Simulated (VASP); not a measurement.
# MgO (R-3m) in VASP: G0W0 quasiparticle levels with PBE

Aim: the G0W0 quasiparticle levels of MgO with PBE.

Program: VASP 6.6.1. These are calculated values, not measurements. Logs are shortened: lines on timing, memory, paths and dates and some standing lists are left out, and cuts for length are marked.

### 1 The cell of the first run

It takes space group R-3m (No. 166, trigonal). The conventional cell has a = 2.943 Å, b = 2.943 Å, c = 7.307 Å, α = 90.00°, β = 90.00°, γ = 120.00°. Within 2.8 Å of Mg (site symmetry -3m) lie 6 O at 2.09 Å. Within 2.8 Å of O (site symmetry -3m) lie 6 Mg at 2.09 Å.

### 2 G0W0 quasiparticle levels, PBE

Input file POSCAR:

```
MgO
1.0
    0.0187185858      2.0998643271      2.0998643271
    2.0998643271      0.0187185858      2.0998643271
    2.0998643271      2.0998643271      0.0187185858
Mg O
1 1
Direct
    0.0000000000      0.0000000000      0.0000000000
    0.5000000000      0.5000000000      0.5000000000
```

Input file INCAR.step1:

```
SYSTEM = MgO
PREC     = Accurate       ! precision mode
ENCUT    = 500            ! plane-wave cutoff, eV
EDIFF    = 1E-8           ! SCF threshold, eV
ISMEAR   = 0              ! smearing method
SIGMA    = 0.01           ! smearing width, eV
LREAL    = .FALSE.        ! projectors in reciprocal space
LASPH    = .TRUE.         ! aspherical terms in the spheres
NELM     = 80             ! most SCF steps
ALGO     = Normal         ! electronic algorithm
LWAVE    = .TRUE.         ! write WAVECAR
LCHARG   = .FALSE.        ! write CHGCAR
GGA      = PE             ! functional
```

Input file INCAR.step2:

```
SYSTEM = MgO
PREC     = Accurate       ! precision mode
ENCUT    = 500            ! plane-wave cutoff, eV
EDIFF    = 1E-8           ! SCF threshold, eV
ISMEAR   = 0              ! smearing method
SIGMA    = 0.01           ! smearing width, eV
LREAL    = .FALSE.        ! projectors in reciprocal space
LASPH    = .TRUE.         ! aspherical terms in the spheres
NELM     = 1              ! most SCF steps
ALGO     = Exact          ! electronic algorithm
LWAVE    = .TRUE.         ! write WAVECAR
LCHARG   = .FALSE.        ! write CHGCAR
GGA      = PE             ! functional
NBANDS   = 80             ! bands
LOPTICS  = .TRUE.         ! frequency-dependent dielectric function
ISTART   = 1
```

Input file INCAR.step3:

```
SYSTEM = MgO
PREC     = Accurate       ! precision mode
ENCUT    = 500            ! plane-wave cutoff, eV
EDIFF    = 1E-8           ! SCF threshold, eV
ISMEAR   = 0              ! smearing method
SIGMA    = 0.01           ! smearing width, eV
LREAL    = .FALSE.        ! projectors in reciprocal space
LASPH    = .TRUE.         ! aspherical terms in the spheres
ALGO     = EVGW0          ! electronic algorithm
LWAVE    = .FALSE.        ! write WAVECAR
LCHARG   = .FALSE.        ! write CHGCAR
GGA      = PE             ! functional
NELMGW   = 1            
NBANDS   = 80             ! bands
ENCUTGW  = 150.0          ! cutoff of the response function
NOMEGA   = 96             ! frequency points
PRECFOCK = Fast         
ISTART   = 1            
NBANDSGW = 12           
OMEGAMAX = 20
```

Input file KPOINTS:

```
regular mesh
0
G
  6 6 6
  0 0 0
```

Potentials or basis: VASP PAW PBE potentials, release 64 (Mg_GW, O_GW).

Run with:

```sh
$ cat potpaw_PBE.64/Mg_GW/POTCAR potpaw_PBE.64/O_GW/POTCAR > POTCAR
$ cp INCAR.step1 INCAR
$ mpirun -np 1 vasp_std > vasp.out
$ cp INCAR.step2 INCAR
$ mpirun -np 1 vasp_std > vasp.out
$ cp INCAR.step3 INCAR
$ mpirun -np 1 vasp_std > vasp.out
```

OUTCAR:

```text
SYSTEM = MgO
   PREC = Accurate
   ENCUT = 500
   EDIFF = 1E-8
   ISMEAR = 0
   LREAL = .FALSE.
   LASPH = .TRUE.
   GGA = PE
   NELMGW = 1
   ENCUTGW = 150.0
   PRECFOCK = Fast
   ISTART = 1

 ion  position               nearest neighbor table
   1  0.000  0.000  0.000-   2 2.09   2 2.09   2 2.09   2 2.09   2 2.09   2 2.09
   2  0.500  0.500  0.500-   1 2.09   1 2.09   1 2.09   1 2.09   1 2.09   1 2.09

  LATTYP: Found a trigonal (rhomboedric) cell.
 ALAT       =     2.9697156042
 COS(alpha) =     0.5088939691

  Lattice vectors:

 A1 = (   0.0187185858,   2.0998643271,   2.0998643271)
 A2 = (   2.0998643271,   0.0187185858,   2.0998643271)
 A3 = (   2.0998643271,   2.0998643271,   0.0187185858)

Analysis of symmetry for initial positions (statically):
=====================================================================
 Subroutine PRICEL returns:
 Original cell was already a primitive cell.

 Routine SETGRP: Setting up the symmetry group for a
 trigonal (rhombohedral) supercell.

 Subroutine GETGRP returns: Found 12 space group operations
 (whereof 12 operations were pure point group operations)
 out of a pool of 12 trial point group operations.

The static configuration has the point symmetry D_3d.

Analysis of symmetry for dynamics (positions and initial velocities):
=====================================================================
 Subroutine PRICEL returns:
 Original cell was already a primitive cell.

 Routine SETGRP: Setting up the symmetry group for a
 trigonal (rhombohedral) supercell.

 Subroutine GETGRP returns: Found 12 space group operations
 (whereof 12 operations were pure point group operations)
 out of a pool of 12 trial point group operations.

The dynamic configuration has the point symmetry D_3d.

 Subroutine INISYM returns: Found 12 space group operations
 (whereof 12 operations are pure point group operations),
 and found     1 'primitive' translations

----------------------------------------------------------------------------------------

                                     Primitive cell

  volume of cell :      18.2708

  direct lattice vectors                    reciprocal lattice vectors
     0.018718586  2.099864327  2.099864327    -0.241318351  0.239186200  0.239186200
     2.099864327  0.018718586  2.099864327     0.239186200 -0.241318351  0.239186200
     2.099864327  2.099864327  0.018718586     0.239186200  0.239186200 -0.241318351

  length of vectors
     2.969715604  2.969715604  2.969715604     0.415517296  0.415517296  0.415517296

  position of ions in fractional coordinates (direct lattice)
     0.000000000  0.000000000  0.000000000
     0.500000000  0.500000000  0.500000000

  ion indices of the primitive-cell ions
   primitive index   ion index
                 1           1
                 2           2

----------------------------------------------------------------------------------------

 KPOINTS: regular mesh

Automatic generation of k-mesh.
 Grid dimensions read from file:
 generate k-points for:    6    6    6

 Generating k-lattice:

  Cartesian coordinates                     Fractional coordinates (reciprocal lattice)
    -0.040219725  0.039864367  0.039864367     0.166666667  0.000000000  0.000000000
     0.039864367 -0.040219725  0.039864367     0.000000000  0.166666667  0.000000000
     0.039864367  0.039864367 -0.040219725     0.000000000  0.000000000  0.166666667

  Length of vectors
     0.069252883  0.069252883  0.069252883

  Shift w.r.t. Gamma in fractional coordinates (k-lattice)
     0.000000000  0.000000000  0.000000000

 Subroutine IBZKPT returns following result:
 ===========================================

 Found     32 irreducible k-points:

 Following reciprocal coordinates:
            Coordinates               Weight
  0.000000  0.000000  0.000000      1.000000
  0.166667  0.000000 -0.000000      6.000000
  0.333333  0.000000 -0.000000      6.000000
  0.500000  0.000000  0.000000      3.000000
  0.166667  0.166667 -0.000000      6.000000
  0.333333  0.166667 -0.000000     12.000000
[... 16 lines left out ...]
  0.500000  0.500000  0.166667      6.000000
 -0.333333  0.500000  0.166667     12.000000
 [... further k-points ...]
   k-points           NKPTS =     32   k-points in BZ     NKDIM =    216   number of bands    NBANDS=     80
   number of dos      NEDOS =    301   number of ions     NIONS =      2
   total plane-waves  NPLWV =  13824
   dimension x,y,z NGX =    24 NGY =   24 NGZ =   24
   dimension x,y,z NGXF=    48 NGYF=   48 NGZF=   48
   ions per type =               1   1
   NGX,Y,Z   is equivalent  to a cutoff of  13.44, 13.44, 13.44 a.u.
   NGXF,Y,Z  is equivalent  to a cutoff of  26.87, 26.87, 26.87 a.u.
 SYSTEM =  MgO
   PREC   = accura    normal or accurate (medium, high low for compatibility)
   ISTART =      1    job   : 0-new  1-cont  2-samecut
   ICHARG =      0    charge: 1-file 2-atom 10-const
   ISPIN  =      1    spin polarized calculation?
   LNONCOLLINEAR =      F non collinear calculations
   LSORBIT =      F    spin-orbit coupling
   LASPH  =      T    aspherical Exc in radial PAW
   ENCUT  =  500.0 eV  36.75 Ry    6.06 a.u.   5.41  5.41  5.41*2*pi/ulx,y,z
   NELM   =     60;   NELMIN=  2; NELMDL=  0     # of ELM steps
   EDIFF  = 0.1E-07   stopping-criterion for ELM
   LREAL  =      F    real-space projection
   EDIFFG = 0.1E-06   stopping-criterion for IOM
   NSW    =      0    number of steps for IOM
   IBRION =     -1    ionic relax: 0-MD 1-quasi-New 2-CG
   NFREE  =      0    steps in history (QN), initial steepest desc. (CG)
   ISIF   =      0    stress and relaxation
   ISYM   =      3    0-nonsym 1-usesym 2-fastsym
   POTIM  = 0.5000    time-step for ionic-motion
   TEBEG  =    0.0;   TEEND  =   0.0 temperature during run
   PSTRESS=    0.0 pullay stress
   NELECT =       8.0000    total number of electrons
   NUPDOWN=      -1.0000    fix difference up-down
   EMIN   =  10.00;   EMAX   =-10.00  energy-range for DOS
   EFERMI =   0.00;   METHOD = LEGACY
   ISMEAR =     0;   SIGMA  =   0.01  broadening in eV -4-tet -1-fermi 0-gaus
   EFERMI_NEDOS =   21; number of points for ismear=-14 and -15
   IALGO  =     38    algorithm
   IMIX   =      4    mixing-type and parameters
     AMIX     =   0.40;   BMIX     =  1.00
     AMIX_MAG =   1.60;   BMIX_MAG =  1.00
  volume/ion in A,a.u.               =       9.14        61.65
  Fermi-wavevector in a.u.,A,eV,Ry     =   1.243137  2.349188 21.026298  1.545389
  Thomas-Fermi vector in A             =   2.377461
   LORBIT       =      0    0 simple, 1 ext, 2 COOP (PROOUT), +10 PAW based schemes
   GGA     = PE    functional components
   LHFCALC =     T    Hartree Fock is set to
   PRECFOCK=fast      Normal, Fast or Accurate (Low or Medium for compatibility)
   ENCUT4O =  -1.0   cutoff for four orbital integrals eV
   NKREDX  =     1    reduce k-point grid by
   NKREDY  =     1    reduce k-point grid by
   NKREDZ  =     1    reduce k-point grid by
   AEXX    =    1.0000 exact exchange contribution
   HFSCREEN=    0.0000 screening length (either q_TF or 0.3 A-1)
   HFSCREENC=   0.0000 screening length for correlation (either q_TF or 0.3 A-1)
   ENCUTFOCK=  -1.0 apply spherical cutoff to Coloumb kernel
   IVDW    =     0    specifies the selected vdW correction
   LEPSILON=     F    determine dielectric tensor
   LRPA    =     F    only Hartree local field effects (RPA)
   LRPAFORCE           =     F    calculate RPA forces
   ENCUTGW             = 150.0    cutoff for response function in eV
   ENCUTGWSOFT         = 120.0    soft cutoff for Coulomb kernel in GW response function in eV
   ENCUTLF             =  -1.0    cutoff for local field effects
   NELMGW              =     1    number of iterations in solving QP/BSE equation
   NELMHF              =     1    number of iterations in the inner HF iteration
   NKREDLFX            =     1    NKREDLFY  =   1   NKREDLFZ  =   1
 non-spin polarized calculation
 Gauss-broadening in eV      SIGMA  =   0.01
  energy-cutoff  :      500.00
  volume of cell :       18.27
 maximum number of plane-waves:       479
 NGX is ok and might be reduce to    24
   NGX = 11   NGY = 11   NGZ = 11
 maximum number of plane-waves:        81

 QP shifts <psi_nk| G(iteration)W_0 |psi_nk>: iteration 1
 for sc-GW calculations column KS-energies equals QP-energies in previous step
 and V_xc(KS)=  KS-energies - (<T + V_ion + V_H > + <T+V_H+V_ion>^1  + <V_x>^1)

 k-point   1 :       0.0000    0.0000    0.0000
  band No.  KS-energies  QP-energies   sigma(KS)   V_xc(KS)     V^pw_x(r,r')   Z            occupation Imag(sigma)

      1     -14.0327     -16.1115     -21.2160     -18.1107     -29.9167       0.6694       2.0000       1.0075
      2       3.2827       1.9671     -21.3974     -19.7308     -25.2308       0.7894       2.0000       0.0412
      3       3.3872       2.0722     -21.4728     -19.8048     -25.3291       0.7884       2.0000       0.0415
      4       3.3872       2.0722     -21.4728     -19.8048     -25.3291       0.7884       2.0000       0.0415
      5       8.2944       9.5602     -10.8125     -12.3119      -7.4972       0.8443       0.0000      -0.0404
      6      19.0270      20.2933      -7.6090      -9.1277      -3.1540       0.8338       0.0000      -0.0685
      7      19.4176      20.6855      -7.6073      -9.1322      -3.1190       0.8315       0.0000      -0.0720
      8      19.4176      20.6855      -7.6073      -9.1322      -3.1190       0.8315       0.0000      -0.0720
      9      23.2564      23.6831      -7.4477      -8.0057      -1.7106       0.7647       0.0000      -0.3647
     10      25.0647      26.6232      -8.0540      -9.9435      -3.2981       0.8248       0.0000      -0.1313
     11      25.0647      26.6232      -8.0540      -9.9435      -3.2981       0.8248       0.0000      -0.1313
     12      27.7023      29.2326      -7.6662      -9.5978      -1.9302       0.7922       0.0000      -0.4262

 k-point   2 :       0.1667    0.0000   -0.0000
  band No.  KS-energies  QP-energies   sigma(KS)   V_xc(KS)     V^pw_x(r,r')   Z            occupation Imag(sigma)
[... 353 lines left out ...]
      1     -12.3822     -14.5527     -22.8731     -19.8675     -31.4084       0.7221       2.0000       0.9551
      2      -0.2894      -2.1513     -18.0858     -15.6733     -22.1771       0.7718       2.0000       0.0620
      3       1.0541      -0.6437     -19.1309     -16.9515     -23.0924       0.7790       2.0000       0.0517
      4       1.6476       0.0517     -19.7711     -17.7301     -23.7305       0.7819       2.0000       0.0483
      5      13.9891      15.3133      -9.4295     -11.0184      -5.4074       0.8334       0.0000      -0.0515
      6      15.0321      16.6454      -8.8823     -10.8082      -4.8052       0.8377       0.0000      -0.0504
      7      16.0291      17.8126     -12.0198     -14.2545      -7.5570       0.7981       0.0000      -0.0716
      8      20.1156      21.6924      -9.1986     -11.1680      -4.1924       0.8007       0.0000      -0.1316
      9      23.8008      25.3313      -9.4555     -11.4198      -3.8494       0.7792       0.0000      -0.2709
     10      28.2757      29.5126      -8.0370      -9.5681      -2.3916       0.8078       0.0000      -0.5291
     11      29.8951      31.8203      -8.9219     -11.1822      -3.5958       0.8517       0.0000      -0.5958
     12      32.0731      34.0449      -9.6045     -11.9047      -3.7607       0.8572       0.0000      -0.8131

 [... further k-points ...]
```

It took 7.5 min on 1 thread of Intel Xeon 8259CL, shared host; peak memory 0.39 GiB.

What came out:

```yaml
Quasiparticle_gap: 7.49 eV
Least_direct_quasiparticle_gap: 7.49 eV
Band_gap_of_the_starting_levels_on_the_mesh: 4.91 eV
Least_direct_gap_of_the_starting_levels_on_the_mesh: 4.91 eV
```

Caveat: the k points lie up to 0.44 Å⁻¹ apart; bands, screening cutoff and mesh are small and nothing is extrapolated, so the quasiparticle values aren't converged.
